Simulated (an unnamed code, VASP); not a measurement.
**One calculation of CaH4, two programs**

POSCAR

```
CaH4
1.0
   -1.6787031529      1.6787031529      2.7466243652
    1.6787031529     -1.6787031529      2.7466243652
    1.6787031529      1.6787031529     -2.7466243652
Ca H
1 4
Direct
    0.0000000000      0.0000000000      0.0000000000
    0.7500000000      0.2500000000      0.5000000000
    0.2500000000      0.7500000000      0.5000000000
    0.3667871960      0.3667871960      0.0000000000
    0.6332128040      0.6332128040      0.0000000000
```

INCAR.step1

```
SYSTEM = CaH4
ALGO = Normal
EDIFF = 1E-5
ENCUT = 550
GGA = PE
GGA_COMPAT = .FALSE.
ISMEAR = 0
LASPH = .TRUE.
LCHARG = .FALSE.
LREAL = .FALSE.
LWAVE = .TRUE.
NBANDS = 15
NELM = 120
PREC = Accurate
SIGMA = 0.03
```

INCAR.step2

```
SYSTEM = CaH4
ALGO = Normal
EDIFF = 1E-6
ENCUT = 550
GGA_COMPAT = .FALSE.
ISIF = 2
ISMEAR = 0
ISTART = 1
LASPH = .TRUE.
LCHARG = .TRUE.
LELF = .TRUE.
LMIXTAU = .TRUE.
LREAL = .FALSE.
LVHAR = .TRUE.
LWAVE = .FALSE.
METAGGA = R2SCAN
NBANDS = 15
NELM = 120
PREC = Accurate
SIGMA = 0.03
```

KPOINTS

```
k-points
0
G
  10 10 10
  0 0 0
```

Input for the unnamed code:

```yaml
crystal:
  lattice:
    - [-1.6787031529, 1.6787031529, 2.7466243652]
    - [1.6787031529, -1.6787031529, 2.7466243652]
    - [1.6787031529, 1.6787031529, -2.7466243652]
  atoms:
    - { symbol: Ca, position: [0.0, 0.0, 0.0] }
    - { symbol: H, position: [0.75, 0.25, 0.5] }
    - { symbol: H, position: [0.25, 0.75, 0.5] }
    - { symbol: H, position: [0.366787196, 0.366787196, 0.0] }
    - { symbol: H, position: [0.633212804, 0.633212804, 0.0] }
scf:
  occupations: { method: gaussian, width: 0.03 }
output:
  forces: true
  stress: true
  eigenvalues: true
  write_density: true
  write_potential: true
  elf: true
  volumetric_format: npy
hamiltonian:
  xc: r2scan
basis:
  ecutwfc: 600
kpoints:
  mp_grid: { grid: [10, 10, 10] }
```

Alike in both runs: task single point; functional r2SCAN; k mesh 10 × 10 × 10; occupations gaussian, width 0.03 eV; no spin polarisation.

```csv
,VASP,unnamed code
version,VASP 6.6.1,unnamed code
potentials or method,"VASP PAW PBE potentials, release 64 (Ca_sv, H)","scalar-relativistic, plane waves, PAW"
plane-wave cutoff (eV),550,600
valence electrons in the cell,14,14
```

VASP gave:

| Item | Value |
| --- | --- |
| gap on the k mesh at the Fermi level (eV) | none |
| pressure (GPa) | 17.6 |
| traceless stress, the component that is largest in VASP (GPa) | 9.02 |
| rms of the force components (eV/Å) | 0.686 |

Q: What did the unnamed code give for the same quantities?

A: gap on the k mesh at the Fermi level (eV): none; pressure (GPa): 16.8; traceless stress, the component that is largest in VASP (GPa): 8.75; rms of the force components (eV/Å): 0.678.

VASP's potentials were made for PBE, not for r2SCAN. Atom by atom the forces differ by 0.008 eV/Å (rms over components). A gap of «none» marks a metal or a gap that the smearing closes. The functional is the same, so the differences come from potentials, cutoffs and numerics.

How long it took:

- unnamed code: 5.3 s of wall time on 1 thread of an Intel Xeon at 2.3 GHz, started by `dft run input.yaml --threads 1 --pin off --max-ram 2867MiB --backend cpu --events-out ev --progress --plain --runs-dir out`.

Each run was timed once on a shared host, so it is rough. A run may also have computed things that aren't shown. The unnamed code was a development build. These times show the scale of the cost.
